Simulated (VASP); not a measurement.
# Sr (P6_3/mmc) in VASP: a series of runs

Runs on Sr. Level: PBEsol. Tasks: relaxation of cell and atoms, single point.

Everything below comes from runs of VASP 6.6.1. Logs are shortened: lines on timing, memory, paths and dates and some standing lists are left out, and cuts for length are marked.

### Step 1. The cell of the first run

The structure is hexagonal, space group P6_3/mmc (No. 194). The conventional cell has a = 4.300 Å, b = 4.300 Å, c = 7.022 Å, α = 90.00°, β = 90.00°, γ = 120.00°. Within 5.6 Å of Sr (site symmetry -6m2) lie 12 Sr at 4.30 Å.

This isn't the form of Sr at room conditions, which is fcc.

### Step 2. Relaxation of cell and atoms, PBEsol, target pressure 20 GPa, at which the enthalpy is minimised

Contents of INCAR:

```
SYSTEM = Sr
PREC = Accurate ; ENCUT = 500
EDIFF = 1E-7 ; ISMEAR = 1
SIGMA = 0.1 ; LREAL = .False.
LASPH = .True. ; NELM = 120
ALGO = Normal ; ISIF = 3
LWAVE = .False. ; LCHARG = .False.
GGA = PS ; IBRION = 2
NSW = 60 ; EDIFFG = -0.01
PSTRESS = 200.0 ; GGA_COMPAT = .False.
NELMIN = 4
```

Contents of KPOINTS:

```
Automatic mesh
0
Gamma
  7 7 4
  0 0 0
```

Contents of POSCAR:

```
Sr
1.0
    4.3000000000      0.0000000000      0.0000000000
   -2.1500000000      3.7239092363      0.0000000000
    0.0000000000      0.0000000000      7.0219000000
Sr
2
Direct
    0.3333333333      0.6666666667      0.2500000000
    0.6666666667      0.3333333333      0.7500000000
```

Potentials or basis: VASP PAW PBE potentials, release 64 (Sr_sv).

Command:

```bash
> cat potpaw_PBE.64/Sr_sv/POTCAR > POTCAR
> mpirun -np 1 vasp_std > vasp.out
```

OUTCAR:

```text
SYSTEM = Sr
   PREC = Accurate
   ENCUT = 500
   EDIFF = 1E-7
   ISMEAR = 1
   LREAL = .False.
   LASPH = .True.
   NELM = 120
   ISIF = 3
   GGA = PS
   IBRION = 2
   NSW = 60
   EDIFFG = -0.01
   PSTRESS = 200.0
   NELMIN = 4

 ion  position               nearest neighbor table
   1  0.333  0.667  0.250-   2 4.30   2 4.30   2 4.30   2 4.30   2 4.30   2 4.30
   2  0.667  0.333  0.750-   1 4.30   1 4.30   1 4.30   1 4.30   1 4.30   1 4.30

  LATTYP: Found a hexagonal cell.
 ALAT       =     4.3000000000
 C/A-ratio  =     1.6330000000

  Lattice vectors:

 A1 = (   4.3000000000,   0.0000000000,   0.0000000000)
 A2 = (  -2.1500000000,   3.7239092363,   0.0000000000)
 A3 = (   0.0000000000,   0.0000000000,   7.0219000000)

Analysis of symmetry for initial positions (statically):
=====================================================================
 Subroutine PRICEL returns:
 Original cell was already a primitive cell.

 Routine SETGRP: Setting up the symmetry group for a
 hexagonal supercell.

 Subroutine GETGRP returns: Found 24 space group operations
 (whereof 12 operations were pure point group operations)
 out of a pool of 24 trial point group operations.

The static configuration has the point symmetry D_3d.
 The point group associated with its full space group is D_6h.

Analysis of symmetry for dynamics (positions and initial velocities):
=====================================================================
 Subroutine PRICEL returns:
 Original cell was already a primitive cell.

 Routine SETGRP: Setting up the symmetry group for a
 hexagonal supercell.

 Subroutine GETGRP returns: Found 24 space group operations
 (whereof 12 operations were pure point group operations)
 out of a pool of 24 trial point group operations.

The dynamic configuration has the point symmetry D_3d.
 The point group associated with its full space group is D_6h.

 Subroutine INISYM returns: Found 24 space group operations
 (whereof 12 operations are pure point group operations),
 and found     1 'primitive' translations

----------------------------------------------------------------------------------------

                                     Primitive cell

  volume of cell :     112.4403

  direct lattice vectors                    reciprocal lattice vectors
     4.300000000  0.000000000  0.000000000     0.232558140  0.134267504  0.000000000
    -2.150000000  3.723909236  0.000000000     0.000000000  0.268535009  0.000000000
     0.000000000  0.000000000  7.021900000     0.000000000  0.000000000  0.142411598

  length of vectors
     4.300000000  4.300000000  7.021900000     0.268535009  0.268535009  0.142411598

  position of ions in fractional coordinates (direct lattice)
[... 35 lines left out ...]
            Coordinates               Weight
  0.000000  0.000000  0.000000      1.000000
  0.142857  0.000000  0.000000      6.000000
  0.285714  0.000000  0.000000      6.000000
  0.428571  0.000000  0.000000      6.000000
  0.142857  0.142857  0.000000      6.000000
  0.285714  0.142857  0.000000     12.000000
[... 16 lines left out ...]
  0.428571  0.142857  0.500000      6.000000
  0.285714  0.285714  0.500000      6.000000
   k-points           NKPTS =     24   k-points in BZ     NKDIM =     24   number of bands    NBANDS=     14
   number of dos      NEDOS =    301   number of ions     NIONS =      2
   total plane-waves  NPLWV =  55296
   dimension x,y,z NGX =    32 NGY =   32 NGZ =   54
   dimension x,y,z NGXF=    64 NGYF=   64 NGZF=  108
   ions per type =               2
   NGX,Y,Z   is equivalent  to a cutoff of  12.37, 12.37, 12.78 a.u.
   NGXF,Y,Z  is equivalent  to a cutoff of  24.74, 24.74, 25.57 a.u.
 SYSTEM =  Sr
   PREC   = accura    normal or accurate (medium, high low for compatibility)
   ISTART =      0    job   : 0-new  1-cont  2-samecut
   ICHARG =      2    charge: 1-file 2-atom 10-const
   ISPIN  =      1    spin polarized calculation?
   LNONCOLLINEAR =      F non collinear calculations
   LSORBIT =      F    spin-orbit coupling
   LASPH  =      T    aspherical Exc in radial PAW
   ENCUT  =  500.0 eV  36.75 Ry    6.06 a.u.   7.84  7.84 12.80*2*pi/ulx,y,z
   NELM   =    120;   NELMIN=  4; NELMDL= -5     # of ELM steps
   EDIFF  = 0.1E-06   stopping-criterion for ELM
   LREAL  =      F    real-space projection
   EDIFFG = -.1E-01   stopping-criterion for IOM
   NSW    =     60    number of steps for IOM
   IBRION =      2    ionic relax: 0-MD 1-quasi-New 2-CG
   NFREE  =      1    steps in history (QN), initial steepest desc. (CG)
   ISIF   =      3    stress and relaxation
   ISYM   =      2    0-nonsym 1-usesym 2-fastsym
   POTIM  = 0.5000    time-step for ionic-motion
   TEBEG  =    0.0;   TEEND  =   0.0 temperature during run
   PSTRESS=  200.0 pullay stress
   NELECT =      20.0000    total number of electrons
   NUPDOWN=      -1.0000    fix difference up-down
   EMIN   =  10.00;   EMAX   =-10.00  energy-range for DOS
   EFERMI =   0.00;   METHOD = LEGACY
   ISMEAR =     1;   SIGMA  =   0.10  broadening in eV -4-tet -1-fermi 0-gaus
   EFERMI_NEDOS =   21; number of points for ismear=-14 and -15
   IALGO  =     38    algorithm
   IMIX   =      4    mixing-type and parameters
     AMIX     =   0.40;   BMIX     =  1.00
     AMIX_MAG =   1.60;   BMIX_MAG =  1.00
  volume/ion in A,a.u.               =      56.22       379.39
  Fermi-wavevector in a.u.,A,eV,Ry     =   0.920684  1.739841 11.533110  0.847660
  Thomas-Fermi vector in A             =   2.046017
   LORBIT       =      0    0 simple, 1 ext, 2 COOP (PROOUT), +10 PAW based schemes
   GGA     = PS    functional components
   LHFCALC =     F    Hartree Fock is set to
   AEXX    =    0.0000 exact exchange contribution
   IVDW    =     0    specifies the selected vdW correction
   LEPSILON=     F    determine dielectric tensor
   LRPA    =     F    only Hartree local field effects (RPA)
 conjugate gradient relaxation of ions
 non-spin polarized calculation
 Methfessel and Paxton  Order N= 1 SIGMA  =   0.10
  energy-cutoff  :      500.00
  volume of cell :      112.44
 maximum number of plane-waves:      2882
 NGX is ok and might be reduce to    32

--------------------------------------- Ionic step        1  -------------------------------------------

 number of electron      20.0000000 magnetization

 Free energy of the ion-electron system (eV)
  ---------------------------------------------------
  ext. energy  EPLUGINS =         0.00000000
  ---------------------------------------------------
  free energy    TOTEN  =        -3.64527384 eV

  energy without entropy =       -3.64190222  energy(sigma->0) =       -3.64414996

 E-fermi :   1.4825     XC(G=0):  -7.3644

 val. band max:        1.4748244727   @ k =   0.2857   0.2857   0.2500
 cond. band min:       1.4985984990   @ k =   0.2857   0.2857   0.0000
 fundamental gap:      0.0237740263
 Fermi energy:         1.4825209442
[... 1124 lines left out ...]
--------------------------------------- Ionic step        9  -------------------------------------------

 number of electron      20.0000000 magnetization

 Free energy of the ion-electron system (eV)
  ---------------------------------------------------
  ext. energy  EPLUGINS =         0.00000000
  ---------------------------------------------------
  free energy    TOTEN  =        -1.52357472 eV

  energy without entropy =       -1.52298052  energy(sigma->0) =       -1.52337666

 E-fermi :   4.4916     XC(G=0): -10.0733

 val. band max:        4.4836852385   @ k =   0.1429   0.1429   0.2500
 cond. band min:       4.5712302711   @ k =   0.2857   0.2857   0.2500
 fundamental gap:      0.0875450326
 Fermi energy:         4.4915732281
[... 439 lines left out ...]
  energy  without entropy=       -1.5229805201  energy(sigma->0) =       -1.52337666

  enthalpy is  TOTEN    =         5.1623917318 eV   P V=        6.6859664549

 reached required accuracy - stopping structural energy minimisation
```

CONTCAR:

```text
Sr
   1.00000000000000
     3.3690364214255988    0.0000000000000000    0.0000000000000000
    -1.6845182107127994    2.9176711272815843   -0.0000000000000000
     0.0000000000000000   -0.0000000000000000    5.4488234497177617
  Sr
     2
Direct
     0.3333333332999970    0.6666666667000030    0.2500000000000000
     0.6666666667000030    0.3333333332999970    0.7500000000000000

  0.00000000E+00  0.00000000E+00  0.00000000E+00
  0.00000000E+00  0.00000000E+00  0.00000000E+00
```

Wall time 5.1 min (1 thread of Intel Xeon 8481C, shared host); peak memory 0.25 GiB.

What came out:

| Item | Value |
| --- | --- |
| Free energy | -1.5236 eV |
| Relaxed volume | 26.78 Å³/atom |
| Relaxed cell | a = 3.369 Å, b = 3.369 Å, c = 5.449 Å, α = 90.00°, β = 90.00°, γ = 120.00° |
| Space group after relaxing (to 0.1 Å) | P6_3/mmc (No. 194) |
| Energy change on relaxing (the run minimises the enthalpy) | +1060.9 meV/atom |
| Ionic steps | 9 |
| Pressure after relaxing | 20.0 GPa |
| Band gap on the k mesh | zero (bands 10 and 11 overlap by 0.78 eV) |

The path:
```tsv
step	energy change (eV)	largest force (eV/Å)	pressure (GPa)	volume (Å³)
1	0.0000	0.0000	-0.73	112.44
2	8.2560	0.0000	86.41	30.74
3	1.7706	0.0000	17.62	56.54
4	1.9903	0.0000	19.37	54.64
5	2.0999	0.0000	20.20	53.75
6	2.1006	0.0000	20.10	53.74
7	2.1034	0.0000	19.90	53.71
8	2.1032	0.0000	19.91	53.71
9	2.1217	0.0000	20.04	53.56
```

Final structure:
```
Sr
1.0
     3.36904    0.00000    0.00000
    -1.68452    2.91767    0.00000
     0.00000    0.00000    5.44882
Sr
2
Direct
  0.33333 0.66667 0.25000
  0.66667 0.33333 0.75000
```

Levels at points of the mesh, in eV from the Fermi level:
```
           k point  band 6  band 7  band 8  band 9  band 10  band 11  band 12  band 13  band 14
(0.00, 0.00, 0.00)  -16.66  -16.66  -16.65   -3.97    -1.47     2.87     3.08     3.08     3.22
(0.00, 0.00, 0.50)  -16.78  -16.78  -16.78   -2.19    -2.19     1.95     1.95     3.05     3.05
```

Caveat: the cell is relaxed towards a set pressure, so the run minimises the enthalpy, not the energy; the volume moved by over 15 % at a fixed basis, so the end points are rough; the PAW data sets were made with another functional, which shifts forces and pressure a little.

### Step 3. Single point, PBEsol

This run uses another cell than the first one, of 26.60 Å³/atom.

Contents of INCAR:

```
SYSTEM = Sr
PREC     = Accurate       ! precision mode
ENCUT    = 500            ! plane-wave cutoff, eV
EDIFF    = 1E-6           ! SCF threshold, eV
ISMEAR   = 1              ! smearing method
SIGMA    = 0.1            ! smearing width, eV
LREAL    = .FALSE.        ! projectors in reciprocal space
LASPH    = .TRUE.         ! aspherical terms in the spheres
NELM     = 120            ! most SCF steps
ALGO     = Normal         ! electronic algorithm
ISIF     = 2              ! what is computed and relaxed
LWAVE    = .FALSE.        ! write WAVECAR
LCHARG   = .FALSE.        ! write CHGCAR
GGA      = PS             ! functional
NBANDS   = 17             ! bands
GGA_COMPAT= .FALSE.
```

Contents of KPOINTS:

```
regular mesh
0
G
  7 7 4
  0 0 0
```

Contents of POSCAR:

```
Sr
1.0
    3.3629392655      0.0000000000      0.0000000000
   -1.6814696328      2.9123908353      0.0000000000
    0.0000000000      0.0000000000      5.4309282031
Sr
2
Direct
    0.3333333333      0.6666666667      0.2500000000
    0.6666666667      0.3333333333      0.7500000000
```

Potentials or basis: VASP PAW PBE potentials, release 64 (Sr_sv).

Command:

```bash
> cat potpaw_PBE.64/Sr_sv/POTCAR > POTCAR
> mpirun -np 1 vasp_std > vasp.out
```

OUTCAR:

```text
SYSTEM = Sr
   PREC = Accurate
   ENCUT = 500
   EDIFF = 1E-6
   ISMEAR = 1
   LREAL = .FALSE.
   LASPH = .TRUE.
   NELM = 120
   ISIF = 2
   GGA = PS

 ion  position               nearest neighbor table
   1  0.333  0.667  0.250-   2 3.34   2 3.34   2 3.34   2 3.34   2 3.34   2 3.34   2 4.74   2 4.74
                             2 4.74   2 4.74   2 4.74   2 4.74
   2  0.667  0.333  0.750-   1 3.34   1 3.34   1 3.34   1 3.34   1 3.34   1 3.34   1 4.74   1 4.74
                             1 4.74   1 4.74   1 4.74   1 4.74

  LATTYP: Found a hexagonal cell.
 ALAT       =     3.3629392655
 C/A-ratio  =     1.6149349644

  Lattice vectors:

 A1 = (   3.3629392655,   0.0000000000,   0.0000000000)
 A2 = (  -1.6814696328,   2.9123908353,   0.0000000000)
 A3 = (   0.0000000000,   0.0000000000,   5.4309282031)

Analysis of symmetry for initial positions (statically):
=====================================================================
 Subroutine PRICEL returns:
 Original cell was already a primitive cell.

 Routine SETGRP: Setting up the symmetry group for a
 hexagonal supercell.

 Subroutine GETGRP returns: Found 24 space group operations
 (whereof 12 operations were pure point group operations)
 out of a pool of 24 trial point group operations.
[... 166 lines left out ...]

 val. band max:        4.5393117862   @ k =   0.1429   0.1429   0.2500
 cond. band min:       4.6180837758   @ k =   0.2857   0.2857   0.2500
 fundamental gap:      0.0787719897
 Fermi energy:         4.5415535527

 k-point     1 :       0.0000    0.0000    0.0000
  band No.  band energies     occupation
      1     -30.9604      2.00000
      2     -30.6457      2.00000
      3     -14.0030      2.00000
      4     -12.3525      2.00000
      5     -12.3525      2.00000
      6     -12.1163      2.00000
[... 457 lines left out ...]
      4     -13.6557      2.00000
      5     -13.1026      2.00000
      6     -13.1026      2.00000
[... 9 lines left out ...]
     16       8.7966      0.00000
     17      12.2313      0.00000

------------------------ aborting loop because EDIFF is reached ----------------------------------------

  FORCE on cell =-STRESS in cart. coord.  units (eV):
  Direction    XX          YY          ZZ          XY          YZ          ZX
  --------------------------------------------------------------------------------------
  -------------------------------------------------------------------------------------
  Total        6.7945610      6.7945610      6.7479021     -0.0000000     -0.0000000      0.0000000
  in kB      204.6582451    204.6582451    203.2528352     -0.0000000     -0.0000000      0.0000000
  external PRESSURE =     204.1897752 kB  Pullay stress =       0.0000000 kB

 VOLUME and BASIS-vectors are now :
 -----------------------------------------------------------------------------
  energy-cutoff  :      500.00
  volume of cell :       53.19
      direct lattice vectors                 reciprocal lattice vectors
     3.362939266  0.000000000  0.000000000     0.297358924  0.171680255  0.000000000
    -1.681469633  2.912390835  0.000000000     0.000000000  0.343360509  0.000000000
     0.000000000  0.000000000  5.430928203     0.000000000  0.000000000  0.184130587

 POSITION                                       TOTAL-FORCE (eV/Angst)
 -----------------------------------------------------------------------------------
     -0.00000      1.94159      1.35773         0.000000      0.000000      0.000000
      1.68147      0.97080      4.07320        -0.000000      0.000000      0.000000
 -----------------------------------------------------------------------------------
    total drift:                               -0.000000      0.000000     -0.000000

  FREE ENERGIE OF THE ION-ELECTRON SYSTEM (eV)
  ---------------------------------------------------
  free  energy   TOTEN  =        -1.4749805446 eV

  energy  without entropy=       -1.4743244612  energy(sigma->0) =       -1.47476185
```

Run time: 17 s. Hardware: 1 thread of Intel Xeon 8481C, shared host; peak memory 0.18 GiB.

What came out:

| Property | Result |
| --- | --- |
| Free energy | -1.4750 eV |
| Pressure | 20.4 GPa |
| Band gap on the k mesh | zero (bands 10 and 11 overlap by 0.80 eV) |

Stress tensor (GPa, compression positive):
```
20.47  0.00  0.00
 0.00 20.47  0.00
 0.00  0.00 20.33
```

Levels at points of the mesh, in eV from the Fermi level:
```csv
k point,band 8,band 9,band 10,band 11,band 12,band 13
"(0.00, 0.00, 0.00)",-16.64,-3.97,-1.49,2.92,3.07,3.07
"(0.00, 0.00, 0.50)",-16.78,-2.19,-2.19,1.95,1.95,3.04
```

Caveat: the cell stands under pressure; the PAW data sets were made with another functional, which shifts forces and pressure a little.

The gap in the log of VASP goes by the Fermi energy; the results here count the filled bands.